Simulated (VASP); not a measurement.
# AlNi2 (P-6m2) in VASP: notebook

Runs on AlNi2. Level: PBE. Tasks: single point, relaxation of cell and atoms.

All numbers are computed with VASP 6.6.1; they aren't measurements. Logs are shortened: lines on timing, memory, paths and dates and some standing lists are left out, and cuts for length are marked.

## 1. The cell of the first run

It takes space group P-6m2 (No. 187, hexagonal). Conventional cell: a = 2.636 Å, b = 2.636 Å, c = 6.192 Å, α = 90.00°, β = 90.00°, γ = 120.00°. Al (site symmetry -6m2) has 6 Ni at 2.44 Å and 6 Al at 2.64 Å within 3.2 Å. Ni (site symmetry 3m) has 7 Ni at 2.39 to 2.64 Å and 3 Al at 2.44 Å within 3.2 Å.

The cell was built from a structure type or drawn by symmetry, and may not be a known phase.

## 2. Single point, PBE

Input file INCAR:

```
PREC = Accurate ; ENCUT = 600
EDIFF = 1E-6 ; ISMEAR = 0
SIGMA = 0.1 ; LREAL = False
LASPH = True ; NELM = 120
ALGO = Normal ; ISIF = 2
LWAVE = False ; LCHARG = False
GGA = PE ; NBANDS = 18
GGA_COMPAT = False
```

Input file KPOINTS:

```
regular mesh
0
Gamma
  6 6 4
```

Input file POSCAR:

```
AlNi2
1.0
    2.6360808617      0.0000000000      0.0000000000
   -1.3180404309      2.2829129926      0.0000000000
    0.0000000000      0.0000000000      6.1923006195
Al Ni
1 2
Direct
    0.0000000000      0.0000000000      0.0000000000
    0.3333333333      0.6666666667      0.6926157316
    0.3333333333      0.6666666667      0.3073842684
```

Potentials or basis: VASP PAW PBE potentials, release 64 (Al, Ni).

Run with:

```bash
$ cat potpaw_PBE.64/Al/POTCAR potpaw_PBE.64/Ni/POTCAR > POTCAR
$ mpirun -np 1 vasp_std > vasp.out
```

OUTCAR:

```text
PREC = Accurate
   ENCUT = 600
   EDIFF = 1E-6
   ISMEAR = 0
   LREAL = False
   LASPH = True
   NELM = 120
   ISIF = 2
   GGA = PE

 ion  position               nearest neighbor table
   1  0.000  0.000  0.000-   2 2.44   3 2.44   2 2.44   3 2.44   2 2.44   3 2.44
   2  0.333  0.667  0.693-   3 2.39   1 2.44   1 2.44   1 2.44
   3  0.333  0.667  0.307-   2 2.39   1 2.44   1 2.44   1 2.44

  LATTYP: Found a hexagonal cell.
 ALAT       =     2.6360808617
 C/A-ratio  =     2.3490556415

  Lattice vectors:

 A1 = (   2.6360808617,   0.0000000000,   0.0000000000)
 A2 = (  -1.3180404309,   2.2829129926,   0.0000000000)
 A3 = (   0.0000000000,   0.0000000000,   6.1923006195)

Analysis of symmetry for initial positions (statically):
=====================================================================
 Subroutine PRICEL returns:
 Original cell was already a primitive cell.

 Routine SETGRP: Setting up the symmetry group for a
 hexagonal supercell.

 Subroutine GETGRP returns: Found 12 space group operations
 (whereof 12 operations were pure point group operations)
 out of a pool of 24 trial point group operations.

The static configuration has the point symmetry D_3h.

Analysis of symmetry for dynamics (positions and initial velocities):
=====================================================================
 Subroutine PRICEL returns:
 Original cell was already a primitive cell.

 Routine SETGRP: Setting up the symmetry group for a
 hexagonal supercell.

 Subroutine GETGRP returns: Found 12 space group operations
 (whereof 12 operations were pure point group operations)
 out of a pool of 24 trial point group operations.

The dynamic configuration has the point symmetry D_3h.

 Subroutine INISYM returns: Found 12 space group operations
 (whereof 12 operations are pure point group operations),
 and found     1 'primitive' translations

----------------------------------------------------------------------------------------

                                     Primitive cell

  volume of cell :      37.2649

  direct lattice vectors                    reciprocal lattice vectors
     2.636080862  0.000000000  0.000000000     0.379351034  0.219018421  0.000000000
    -1.318040431  2.282912993  0.000000000     0.000000000  0.438036843  0.000000000
     0.000000000  0.000000000  6.192300620     0.000000000  0.000000000  0.161490868

  length of vectors
     2.636080862  2.636080862  6.192300620     0.438036843  0.438036843  0.161490868

  position of ions in fractional coordinates (direct lattice)
     0.000000000  0.000000000  0.000000000
     0.333333333  0.666666667  0.692615732
     0.333333333  0.666666667  0.307384268

  ion indices of the primitive-cell ions
   primitive index   ion index
                 1           1
                 2           2
                 3           3

----------------------------------------------------------------------------------------

 KPOINTS: regular mesh

Automatic generation of k-mesh.
 Grid dimensions read from file:
 generate k-points for:    6    6    4

 Generating k-lattice:

  Cartesian coordinates                     Fractional coordinates (reciprocal lattice)
     0.063225172  0.036503070  0.000000000     0.166666667  0.000000000  0.000000000
     0.000000000  0.073006140  0.000000000     0.000000000  0.166666667  0.000000000
     0.000000000  0.000000000  0.040372717     0.000000000  0.000000000  0.250000000

  Length of vectors
     0.073006140  0.073006140  0.040372717

  Shift w.r.t. Gamma in fractional coordinates (k-lattice)
     0.000000000  0.000000000  0.000000000

 Subroutine IBZKPT returns following result:
 ===========================================

 Found     21 irreducible k-points:

 Following reciprocal coordinates:
            Coordinates               Weight
  0.000000  0.000000  0.000000      1.000000
  0.166667  0.000000  0.000000      6.000000
  0.333333  0.000000  0.000000      6.000000
  0.500000  0.000000  0.000000      3.000000
  0.166667  0.166667  0.000000      6.000000
  0.333333  0.166667  0.000000     12.000000
[... 13 lines left out ...]
  0.333333  0.166667  0.500000     12.000000
  0.333333  0.333333  0.500000      2.000000
   k-points           NKPTS =     21   k-points in BZ     NKDIM =     21   number of bands    NBANDS=     18
   number of dos      NEDOS =    301   number of ions     NIONS =      3
   total plane-waves  NPLWV =  28800
   dimension x,y,z NGX =    24 NGY =   24 NGZ =   50
   dimension x,y,z NGXF=    48 NGYF=   48 NGZF=  100
   ions per type =               1   2
   NGX,Y,Z   is equivalent  to a cutoff of  15.14, 15.14, 13.42 a.u.
   NGXF,Y,Z  is equivalent  to a cutoff of  30.27, 30.27, 26.85 a.u.
 SYSTEM =  unknown system
   PREC   = accura    normal or accurate (medium, high low for compatibility)
   ISTART =      0    job   : 0-new  1-cont  2-samecut
   ICHARG =      2    charge: 1-file 2-atom 10-const
   ISPIN  =      1    spin polarized calculation?
   LNONCOLLINEAR =      F non collinear calculations
   LSORBIT =      F    spin-orbit coupling
   LASPH  =      T    aspherical Exc in radial PAW
   ENCUT  =  600.0 eV  44.10 Ry    6.64 a.u.   5.26  5.26 12.37*2*pi/ulx,y,z
   NELM   =    120;   NELMIN=  2; NELMDL= -5     # of ELM steps
   EDIFF  = 0.1E-05   stopping-criterion for ELM
   LREAL  =      F    real-space projection
   EDIFFG = 0.1E-04   stopping-criterion for IOM
   NSW    =      0    number of steps for IOM
   IBRION =     -1    ionic relax: 0-MD 1-quasi-New 2-CG
   NFREE  =      0    steps in history (QN), initial steepest desc. (CG)
   ISIF   =      2    stress and relaxation
   ISYM   =      2    0-nonsym 1-usesym 2-fastsym
   POTIM  = 0.5000    time-step for ionic-motion
   TEBEG  =    0.0;   TEEND  =   0.0 temperature during run
   PSTRESS=    0.0 pullay stress
   NELECT =      23.0000    total number of electrons
   NUPDOWN=      -1.0000    fix difference up-down
   EMIN   =  10.00;   EMAX   =-10.00  energy-range for DOS
   EFERMI =   0.00;   METHOD = LEGACY
   ISMEAR =     0;   SIGMA  =   0.10  broadening in eV -4-tet -1-fermi 0-gaus
   EFERMI_NEDOS =   21; number of points for ismear=-14 and -15
   IALGO  =     38    algorithm
   IMIX   =      4    mixing-type and parameters
     AMIX     =   0.40;   BMIX     =  1.00
     AMIX_MAG =   1.60;   BMIX_MAG =  1.00
  volume/ion in A,a.u.               =      12.42        83.83
  Fermi-wavevector in a.u.,A,eV,Ry     =   1.393854  2.634003 26.433807  1.942830
  Thomas-Fermi vector in A             =   2.517460
   LORBIT       =      0    0 simple, 1 ext, 2 COOP (PROOUT), +10 PAW based schemes
   GGA     = PE    functional components
   LHFCALC =     F    Hartree Fock is set to
   AEXX    =    0.0000 exact exchange contribution
   IVDW    =     0    specifies the selected vdW correction
   LEPSILON=     F    determine dielectric tensor
   LRPA    =     F    only Hartree local field effects (RPA)
 non-spin polarized calculation
 Gauss-broadening in eV      SIGMA  =   0.10
  energy-cutoff  :      600.00
  volume of cell :       37.26
 maximum number of plane-waves:      1259
 NGX is ok and might be reduce to    24
   NGX = 11   NGY = 11   NGZ = 25

 number of electron      22.9999998 magnetization

 Free energy of the ion-electron system (eV)
  ---------------------------------------------------
  ext. energy  EPLUGINS =         0.00000000
  ---------------------------------------------------
  free energy    TOTEN  =       -15.04465255 eV

  energy without entropy =      -15.03295911  energy(sigma->0) =      -15.03880583

 E-fermi :   8.5723     XC(G=0): -12.0210

 val. band max:        8.4928434524   @ k =   0.5000   0.0000   0.0000
 cond. band min:       8.6272616990   @ k =   0.3333   0.1667   0.2500
 fundamental gap:      0.1344182466
 Fermi energy:         8.5722543485

 k-point     1 :       0.0000    0.0000    0.0000
  band No.  band energies     occupation
      1      -2.1352      2.00000
      2       2.5934      2.00000
      3       3.6158      2.00000
      4       6.0508      2.00000
      5       6.7443      2.00000
      6       7.0643      2.00000
[... 10 lines left out ...]
     17      23.0342      0.00000
     18      24.9998      0.00000

 k-point     2 :       0.1667    0.0000    0.0000
  band No.  band energies     occupation
      1      -1.3680      2.00000
      2       3.3239      2.00000
      3       4.2501      2.00000
      4       6.0082      2.00000
      5       6.8142      2.00000
      6       6.8176      2.00000
[... 10 lines left out ...]
     17      20.7699      0.00000
     18      23.2439      0.00000

 k-point     3 :       0.3333    0.0000    0.0000
  band No.  band energies     occupation
      1       0.8115      2.00000
      2       4.9321      2.00000
      3       5.1344      2.00000
      4       5.8946      2.00000
      5       6.3980      2.00000
      6       6.6536      2.00000
[... 10 lines left out ...]
     17      18.8343      0.00000
     18      19.5633      0.00000

 k-point     4 :       0.5000    0.0000    0.0000
  band No.  band energies     occupation
      1       3.5377      2.00000
      2       4.0368      2.00000
      3       5.6354      2.00000
      4       5.7471      2.00000
      5       6.1084      2.00000
      6       6.7226      2.00000
[... 10 lines left out ...]
     17      18.1107      0.00000
     18      19.5208      0.00000

 k-point     5 :       0.1667    0.1667    0.0000
  band No.  band energies     occupation
      1       0.1102      2.00000
      2       4.5490      2.00000
      3       5.1462      2.00000
      4       6.0026      2.00000
      5       6.4161      2.00000
      6       6.6895      2.00000
[... 10 lines left out ...]
     17      18.6920      0.00000
     18      20.1672      0.00000

 k-point     6 :       0.3333    0.1667    0.0000
  band No.  band energies     occupation
      1       2.7545      2.00000
      2       5.1485      2.00000
      3       5.7407      2.00000
      4       5.9310      2.00000
      5       6.3445      2.00000
      6       6.4457      2.00000
[... 10 lines left out ...]
     17      16.1068      0.00000
     18      18.8999      0.00000

 k-point     7 :       0.3333    0.3333    0.0000
  band No.  band energies     occupation
      1       4.9648      2.00000
      2       5.0424      2.00000
      3       5.3241      2.00000
      4       6.1313      2.00000
      5       6.3138      2.00000
      6       6.3369      2.00000
[... 10 lines left out ...]
     17      14.5191      0.00000
     18      15.1136      0.00000

 k-point     8 :       0.0000    0.0000    0.2500
  band No.  band energies     occupation
      1      -2.0445      2.00000
      2       1.7411      2.00000
      3       4.5941      2.00000
      4       6.0261      2.00000
      5       6.9779      2.00000
      6       7.0659      2.00000
[... 10 lines left out ...]
     17      23.0940      0.00000
     18      25.0266      0.00000
[... 166 lines left out ...]
     17      21.7361      0.00000
     18      22.4552      0.00000

 k-point    17 :       0.3333    0.0000    0.5000
  band No.  band energies     occupation
      1       0.9580      2.00000
      2       4.1624      2.00000
      3       5.6390      2.00000
      4       6.0444      2.00000
      5       6.2301      2.00000
      6       6.4892      2.00000
[... 10 lines left out ...]
     17      19.0966      0.00000
     18      20.4090      0.00000

 k-point    18 :       0.5000    0.0000    0.5000
  band No.  band energies     occupation
      1       3.8159      2.00000
      2       4.2345      2.00000
      3       5.1453      2.00000
      4       5.4861      2.00000
      5       6.1000      2.00000
      6       6.3615      2.00000
[... 10 lines left out ...]
     17      18.2275      0.00000
     18      18.4484      0.00000

 k-point    19 :       0.1667    0.1667    0.5000
  band No.  band energies     occupation
      1       0.2627      2.00000
      2       3.5841      2.00000
      3       5.8107      2.00000
      4       6.3261      2.00000
      5       6.3393      2.00000
      6       6.4884      2.00000
[... 10 lines left out ...]
     17      19.2646      0.00000
     18      19.7702      0.00000

 k-point    20 :       0.3333    0.1667    0.5000
  band No.  band energies     occupation
      1       2.9013      2.00000
      2       5.4094      2.00000
      3       5.6433      2.00000
      4       5.6970      2.00000
      5       6.3195      2.00000
      6       6.3313      2.00000
[... 10 lines left out ...]
     17      15.8956      0.00000
     18      17.8014      0.00000

 k-point    21 :       0.3333    0.3333    0.5000
  band No.  band energies     occupation
      1       5.1164      2.00000
      2       5.4066      2.00000
      3       5.5622      2.00000
      4       6.0227      2.00000
      5       6.1959      2.00000
      6       6.3197      2.00000
[... 10 lines left out ...]
     17      16.1851      0.00000
     18      18.1925      0.00000

------------------------ aborting loop because EDIFF is reached ----------------------------------------

  FORCE on cell =-STRESS in cart. coord.  units (eV):
  Direction    XX          YY          ZZ          XY          YZ          ZX
  --------------------------------------------------------------------------------------
  -------------------------------------------------------------------------------------
  Total        0.0579290      0.0579290      0.0508657     -0.0000000     -0.0000000      0.0000000
  in kB        2.4906130      2.4906130      2.1869336     -0.0000000     -0.0000000      0.0000000
  external PRESSURE =       2.3893865 kB  Pullay stress =       0.0000000 kB

 VOLUME and BASIS-vectors are now :
 -----------------------------------------------------------------------------
  energy-cutoff  :      600.00
  volume of cell :       37.26
      direct lattice vectors                 reciprocal lattice vectors
     2.636080862  0.000000000  0.000000000     0.379351034  0.219018421  0.000000000
    -1.318040431  2.282912993  0.000000000     0.000000000  0.438036843  0.000000000
     0.000000000  0.000000000  6.192300620     0.000000000  0.000000000  0.161490868

 POSITION                                       TOTAL-FORCE (eV/Angst)
 -----------------------------------------------------------------------------------
      0.00000      0.00000      0.00000         0.000000      0.000000      0.000000
     -0.00000      1.52194      4.28888        -0.000000     -0.000000     -0.022624
     -0.00000      1.52194      1.90342         0.000000      0.000000      0.022624
 -----------------------------------------------------------------------------------
    total drift:                               -0.000000      0.000000     -0.000000

  FREE ENERGIE OF THE ION-ELECTRON SYSTEM (eV)
  ---------------------------------------------------
  free  energy   TOTEN  =       -15.0446525497 eV

  energy  without entropy=      -15.0329591118  energy(sigma->0) =      -15.03880583
```

It took 29 s on 1 thread of AMD EPYC 7R13, shared host; peak memory 0.15 GiB.

What came out:

* Free energy: -15.0447 eV
* Pressure: 0.2 GPa
* Largest force: 0.023 eV/Å
* Band gap on the k mesh: zero (an odd number of electrons rules out a gap without spin polarisation)

Forces in eV/Å, atoms in the order of the input:
```
Al   0.000  0.000  0.000
Ni   0.000  0.000 -0.023
Ni   0.000  0.000  0.023
```

Caveat: the k points lie up to 0.46 Å⁻¹ apart, too coarse for converged energies and pressures of a metal.

(Continued in part 2 of 2.)
